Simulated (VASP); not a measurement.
# SiC (P2_1) in VASP: further runs, part 2 of 2

VASP 6.6.1. The steps go on from the part before.

## (4) Single point, r2SCAN (the part above a cut slid along it)

POSCAR

```
SiC
1.0
    1.5375975033     -2.6631969973      0.0000000000
    0.0000000000      0.0000000000     -5.0481668562
    9.3793447701      5.0600742949      0.0000000000
Si C
8 8
Direct
    0.4166666667      0.9953971175      0.8333333333
   -0.0083333333      0.9953971175      0.0833333333
    0.4666666667      0.9953971175      0.3333333333
   -0.0583333333      0.9953971175      0.5833333333
    0.9083333333      0.4953971175      0.9166666667
    0.4833333333      0.4953971175      0.1666666667
    0.9583333333      0.4953971175      0.4166666667
    0.4333333333      0.4953971175      0.6666666667
    0.4166666667      0.6196028825      0.8333333333
   -0.0083333333      0.6196028825      0.0833333333
    0.4666666667      0.6196028825      0.3333333333
   -0.0583333333      0.6196028825      0.5833333333
    0.9083333333      0.1196028825      0.9166666667
    0.4833333333      0.1196028825      0.1666666667
    0.9583333333      0.1196028825      0.4166666667
    0.4333333333      0.1196028825      0.6666666667
```

INCAR.step1

```
SYSTEM = SiC
ALGO = Normal ; EDIFF = 1E-4
ENCUT = 520 ; GGA = PE
ISMEAR = 0 ; LASPH = .TRUE.
LCHARG = .FALSE. ; LREAL = Auto
LWAVE = .TRUE. ; NBANDS = 46
NELM = 60 ; PREC = Accurate
SIGMA = 0.05
```

INCAR.step2

```
SYSTEM = SiC
ALGO = Normal ; EDIFF = 1E-6
ENCUT = 520 ; ISIF = 2
ISMEAR = 0 ; ISTART = 1
LASPH = .TRUE. ; LCHARG = .TRUE.
LELF = .TRUE. ; LMIXTAU = .TRUE.
LREAL = Auto ; LVHAR = .TRUE.
LWAVE = .FALSE. ; METAGGA = R2SCAN
NBANDS = 46 ; NELM = 60
PREC = Accurate ; SIGMA = 0.05
```

KPOINTS

```
k-points
0
G
  7 5 2
  0 0 0
```

Launch:

```sh
> cat potpaw_PBE.64/Si/POTCAR potpaw_PBE.64/C/POTCAR > POTCAR
> cp INCAR.step1 INCAR
> mpirun -np 1 vasp_std > vasp.out
> cp INCAR.step2 INCAR
> mpirun -np 1 vasp_std > vasp.out
```

Run time: 17 min. Hardware: 1 thread of Intel Xeon 8259CL, shared host; peak memory 0.35 GiB.

It converged, with:

```yaml
Free_energy: -154.2251 eV
Pressure: -0.4 GPa
Largest_force: 0.934 eV/Å
Band_gap_on_the_k_mesh: 2.54 eV (least direct gap 3.06 eV)
```

Forces on the atoms (eV/Å):
```
Si  -0.059 -0.072 -0.001
Si  -0.542  0.760 -0.006
Si  -0.029  0.094  0.002
Si  -0.011  0.022  0.000
Si   0.542 -0.760 -0.006
Si   0.059  0.072 -0.001
Si   0.011 -0.022  0.000
Si   0.029 -0.094  0.002
C    0.002 -0.152 -0.028
C   -0.505  0.598  0.034
C   -0.050  0.099  0.000
C    0.000 -0.003  0.000
C    0.505 -0.598  0.034
C   -0.002  0.152 -0.028
C    0.000  0.003  0.000
C    0.050 -0.099  0.000
```

Stress tensor (GPa, compression positive):
```
-4.75  3.16  0.00
 3.16  4.07  0.00
 0.00  0.00 -0.39
```

Levels at points of the mesh, in eV from the valence-band top:
```csv
k point,band 30,band 31,band 32,band 33,band 34,band 35
"(0.00, 0.00, 0.00)",-0.34,-0.32,0.00,3.06,4.27,4.34
"(0.00, 0.00, 0.50)",-0.52,-0.35,-0.32,3.37,3.41,4.79
```

Caveat: the cell differs from its parent crystal (the part above a cut slid along it); the stress differs along the axes, from -5 to 4 GPa; the PAW data sets were made with another functional, which shifts forces and pressure a little.

## (5) Single point, r2SCAN (the part above a cut slid along it)

POSCAR

```
SiC
1.0
    1.5375975033     -2.6631969973      0.0000000000
    0.0000000000      0.0000000000     -5.0481668562
    9.6868642708      4.5274348955      0.0000000000
Si C
8 8
Direct
    0.2500000000      0.9953971175      0.8333333333
   -0.0250000000      0.9953971175      0.0833333333
    0.4000000000      0.9953971175      0.3333333333
   -0.1750000000      0.9953971175      0.5833333333
    0.7250000000      0.4953971175      0.9166666667
    0.4500000000      0.4953971175      0.1666666667
    0.8750000000      0.4953971175      0.4166666667
    0.3000000000      0.4953971175      0.6666666667
    0.2500000000      0.6196028825      0.8333333333
   -0.0250000000      0.6196028825      0.0833333333
    0.4000000000      0.6196028825      0.3333333333
   -0.1750000000      0.6196028825      0.5833333333
    0.7250000000      0.1196028825      0.9166666667
    0.4500000000      0.1196028825      0.1666666667
    0.8750000000      0.1196028825      0.4166666667
    0.3000000000      0.1196028825      0.6666666667
```

INCAR.step1

```
SYSTEM = SiC
PREC = Accurate ; ENCUT = 520
ISMEAR = 0 ; SIGMA = 0.05
LREAL = Auto ; LASPH = .True.
NELM = 80 ; NBANDS = 46
GGA = PE ; ALGO = Normal
EDIFF = 1E-4 ; LWAVE = .True.
LCHARG = .False.
```

INCAR.step2

```
SYSTEM = SiC
PREC = Accurate ; ENCUT = 520
EDIFF = 1E-6 ; ISMEAR = 0
SIGMA = 0.05 ; LREAL = Auto
LASPH = .True. ; NELM = 80
ALGO = Normal ; ISIF = 2
LWAVE = .False. ; LCHARG = .False.
METAGGA = R2SCAN ; LMIXTAU = .True.
NBANDS = 46 ; ISTART = 1
```

KPOINTS

```
regular mesh
0
Gamma
  7 5 2
  0 0 0
```

Potentials or basis: VASP PAW PBE potentials, release 64 (Si, C).

Launch:

```sh
> cat potpaw_PBE.64/Si/POTCAR potpaw_PBE.64/C/POTCAR > POTCAR
> cp INCAR.step1 INCAR
> mpirun -np 1 vasp_std > vasp.out
> cp INCAR.step2 INCAR
> mpirun -np 1 vasp_std > vasp.out
```

OUTCAR:

```text
SYSTEM = SiC
   PREC = Accurate
   ENCUT = 520
   EDIFF = 1E-6
   ISMEAR = 0
   LREAL = Auto
   LASPH = .True.
   NELM = 80
   ISIF = 2
   METAGGA = R2SCAN
   ISTART = 1

 ion  position               nearest neighbor table
   1  0.250  0.995  0.833-  16 1.88  13 1.88  13 1.88   9 1.90   2 2.73   4 3.08   4 3.08   8 3.09
                             8 3.09   5 3.09   5 3.09   5 3.09   5 3.09
   2  0.975  0.995  0.083-  14 1.88  14 1.88  10 1.90  13 2.10   1 2.73   3 3.08   3 3.08   6 3.09
                             6 3.09   6 3.09   6 3.09
   3  0.400  0.995  0.333-  14 1.88  15 1.88  15 1.88  11 1.90   2 3.08   4 3.08   4 3.08   2 3.08
                             6 3.09   6 3.09   7 3.09   7 3.09   7 3.09   7 3.09
   4  0.825  0.995  0.583-  15 1.88  16 1.88  16 1.88  12 1.90   1 3.08   3 3.08   3 3.08   1 3.08
                             7 3.09   7 3.09   8 3.09   8 3.09   8 3.09   8 3.09
   5  0.725  0.495  0.917-   9 1.88   9 1.88  13 1.90  10 2.10   6 2.73   8 3.08   8 3.08   1 3.09
                             1 3.09   1 3.09   1 3.09
   6  0.450  0.495  0.167-  11 1.88  10 1.88  10 1.88  14 1.90   5 2.73   7 3.08   7 3.08   3 3.09
                             3 3.09   2 3.09   2 3.09   2 3.09   2 3.09
   7  0.875  0.495  0.417-  12 1.88  11 1.88  11 1.88  15 1.90   8 3.08   6 3.08   6 3.08   8 3.08
                             4 3.09   4 3.09   3 3.09   3 3.09   3 3.09   3 3.09
   8  0.300  0.495  0.667-   9 1.88  12 1.88  12 1.88  16 1.90   7 3.08   5 3.08   5 3.08   7 3.08
                             1 3.09   1 3.09   4 3.09   4 3.09   4 3.09   4 3.09
   9  0.250  0.620  0.833-   8 1.88   5 1.88   5 1.88   1 1.90
  10  0.975  0.620  0.083-   6 1.88   6 1.88   2 1.90   5 2.10
  11  0.400  0.620  0.333-   6 1.88   7 1.88   7 1.88   3 1.90
  12  0.825  0.620  0.583-   7 1.88   8 1.88   8 1.88   4 1.90
  13  0.725  0.120  0.917-   1 1.88   1 1.88   5 1.90   2 2.10
  14  0.450  0.120  0.167-   3 1.88   2 1.88   2 1.88   6 1.90
  15  0.875  0.120  0.417-   4 1.88   3 1.88   3 1.88   7 1.90
  16  0.300  0.120  0.667-   1 1.88   4 1.88   4 1.88   8 1.90

  LATTYP: Found a simple monoclinic cell.
 ALAT       =     3.0751950066
 B/A-ratio  =     1.6415761750
 C/A-ratio  =     3.4770677302
 COS(beta)  =    -0.0862795963

  Lattice vectors:

 A1 = (   1.5375975033,  -2.6631969973,   0.0000000000)
 A2 = (   0.0000000000,   0.0000000000,   5.0481668562)
 A3 = (  -9.6868642708,  -4.5274348955,   0.0000000000)

[... 186 lines left out ...]
 non-spin polarized calculation
 Gauss-broadening in eV      SIGMA  =   0.05
  energy-cutoff  :      520.00
  volume of cell :      165.37
 maximum number of plane-waves:      4466
 NGX is ok and might be reduce to    24

 number of electron      63.9999998 magnetization

 Free energy of the ion-electron system (eV)
  ---------------------------------------------------
  ext. energy  EPLUGINS =         0.00000000
  ---------------------------------------------------
  free energy    TOTEN  =      -151.93085243 eV

  energy without entropy =     -151.93085243  energy(sigma->0) =     -151.93085243

 E-fermi :   8.9470     XC(G=0): -11.9601

 val. band max:        8.7236059722   @ k =   0.0000   0.0000   0.0000
 cond. band min:      10.0407080561   @ k =   0.4286   0.0000   0.0000
 fundamental gap:      1.3171020838
 Fermi energy:         8.9469858096

 k-point     1 :       0.0000    0.0000    0.0000
  band No.  band energies     occupation
      1      -8.1825      2.00000
      2      -7.0848      2.00000
      3      -7.0641      2.00000
      4      -4.7927      2.00000
      5      -4.5443      2.00000
      6      -3.6670      2.00000
[... 1117 lines left out ...]
     43      14.5941      0.00000
     44      15.0733      0.00000
 [bands above 44 left out]

------------------------ aborting loop because EDIFF is reached ----------------------------------------

  FORCE on cell =-STRESS in cart. coord.  units (eV):
  Direction    XX          YY          ZZ          XY          YZ          ZX
  --------------------------------------------------------------------------------------
  -------------------------------------------------------------------------------------
  Total       -8.5596525      6.7541753     -1.9155374     10.6802846      0.0000000      0.0000000
  in kB      -82.9272129     65.4354758    -18.5580168    103.4722191      0.0000000      0.0000000
  external PRESSURE =     -12.0165846 kB  Pullay stress =       0.0000000 kB

 VOLUME and BASIS-vectors are now :
 -----------------------------------------------------------------------------
  energy-cutoff  :      520.00
  volume of cell :      165.37
      direct lattice vectors                 reciprocal lattice vectors
     1.537597503 -2.663196997  0.000000000     0.138202618 -0.295697239  0.000000000
     0.000000000  0.000000000 -5.048166856     0.000000000  0.000000000 -0.198091709
     9.686864271  4.527434895  0.000000000     0.081295657  0.046936070  0.000000000

 POSITION                                       TOTAL-FORCE (eV/Angst)
 -----------------------------------------------------------------------------------
      8.45679      3.10706     -5.02493        -0.406922     -0.206586      0.029660
      2.30640     -2.21933     -5.02493        -1.174368      1.642703      0.151995
      3.84399      0.44387     -5.02493         0.050407      0.257011     -0.002006
      6.91919      0.44387     -5.02493        -0.025765      0.048880      0.001621
      9.99438      2.21933     -2.50085         1.174368     -1.642703      0.151995
      2.30640     -0.44387     -2.50085         0.406922      0.206586      0.029660
[... 8 lines left out ...]
      5.38159     -0.44387     -0.60378        -0.004071      0.014788      0.002550
      6.91919      2.21933     -0.60378         0.082570     -0.249519     -0.010465
 -----------------------------------------------------------------------------------
    total drift:                                0.000013     -0.000013     -0.024968

  FREE ENERGIE OF THE ION-ELECTRON SYSTEM (eV)
  ---------------------------------------------------
  free  energy   TOTEN  =      -151.9308524286 eV

  energy  without entropy=     -151.9308524286  energy(sigma->0) =     -151.93085243
```

OSZICAR.step1:

```text
N       E                     dE             d eps       ncg     rms          rms(c)
DAV:   1     0.176934894561E+03    0.17693E+03   -0.29076E+04  2208   0.126E+03
DAV:   2    -0.114736950732E+03   -0.29167E+03   -0.27430E+03  2776   0.218E+02
DAV:   3    -0.132413483530E+03   -0.17677E+02   -0.17512E+02  2824   0.513E+01
DAV:   4    -0.132726116918E+03   -0.31263E+00   -0.31173E+00  2784   0.764E+00
DAV:   5    -0.132733589221E+03   -0.74723E-02   -0.74661E-02  2740   0.112E+00    0.247E+01
DAV:   6    -0.118409614081E+03    0.14324E+02   -0.44055E+01  2664   0.218E+01    0.109E+01
DAV:   7    -0.118097536351E+03    0.31208E+00   -0.39253E+00  2848   0.687E+00    0.477E+00
DAV:   8    -0.118037409558E+03    0.60127E-01   -0.25110E-01  2692   0.184E+00    0.149E+00
DAV:   9    -0.118032078828E+03    0.53307E-02   -0.35371E-02  2736   0.782E-01    0.241E-01
DAV:  10    -0.118032857735E+03   -0.77891E-03   -0.28472E-03  2762   0.221E-01    0.124E-01
DAV:  11    -0.118033097231E+03   -0.23950E-03   -0.41544E-04  2448   0.101E-01    0.358E-02
DAV:  12    -0.118033097924E+03   -0.69297E-06   -0.46710E-05  1530   0.319E-02
   1 F= -.11803310E+03 E0= -.11803310E+03  d E =-.225517E-11
```

It took 18 min on 1 thread of Intel Xeon 8259CL, shared host; peak memory 0.35 GiB.

What came out:

* Free energy: -151.9309 eV
* Pressure: -1.2 GPa
* Largest force: 2.025 eV/Å
* Band gap on the k mesh: 1.32 eV (least direct gap 2.16 eV)

Forces in eV/Å, atoms in the order of the input:
```
Si  -0.407 -0.207  0.030
Si  -1.174  1.643  0.152
Si   0.050  0.257 -0.002
Si  -0.026  0.049  0.002
Si   1.174 -1.643  0.152
Si   0.407  0.207  0.030
Si   0.026 -0.049  0.002
Si  -0.050 -0.257 -0.002
C   -0.365 -0.553 -0.166
C   -1.118  1.363 -0.008
C   -0.083  0.250 -0.010
C    0.004 -0.015  0.003
C    1.118 -1.363 -0.008
C    0.365  0.553 -0.166
C   -0.004  0.015  0.003
C    0.083 -0.250 -0.010
```

Caveat: the cell differs from its parent crystal (the part above a cut slid along it); the stress differs along the axes, from -8 to 7 GPa; the PAW data sets were made with another functional, which shifts forces and pressure a little.

## (6) Overview

```tsv
cell	gap on the mesh (eV)	pressure (GPa)	largest force (eV/Å)
a = 3.075, b = 5.048, c = 10.671 Å, angles 90.0, 86.7, 90.0°, 16 atoms	2.00	-0.8	1.74
a = 3.075, b = 5.048, c = 10.724 Å, angles 90.0, 83.4, 90.0°, 16 atoms	1.17	-1.7	1.41
a = 3.075, b = 5.048, c = 10.657 Å, angles 90.0, 88.3, 90.0°, 16 atoms	2.54	-0.4	0.93
a = 3.075, b = 5.048, c = 10.693 Å, angles 90.0, 85.1, 90.0°, 16 atoms	1.32	-1.2	2.03
```

Alike in all rows: task single point; level r2SCAN; potentials or basis VASP PAW PBE potentials, release 64 (Si, C); no spin polarisation; k mesh 7 × 5 × 2; cutoff (eV) 520; smearing gaussian 0.05 eV.

Caveats: the PAW data sets were made with another functional, which shifts forces and pressure a little; the stress differs along the axes, from -8 to 7 GPa (at least some runs); the stress differs along the axes, from -4 to 2 GPa (at least some runs); the stress differs along the axes, from -5 to 4 GPa (at least some runs).

Total energies depend on the potentials used, so only differences within one code and one set of settings carry meaning.
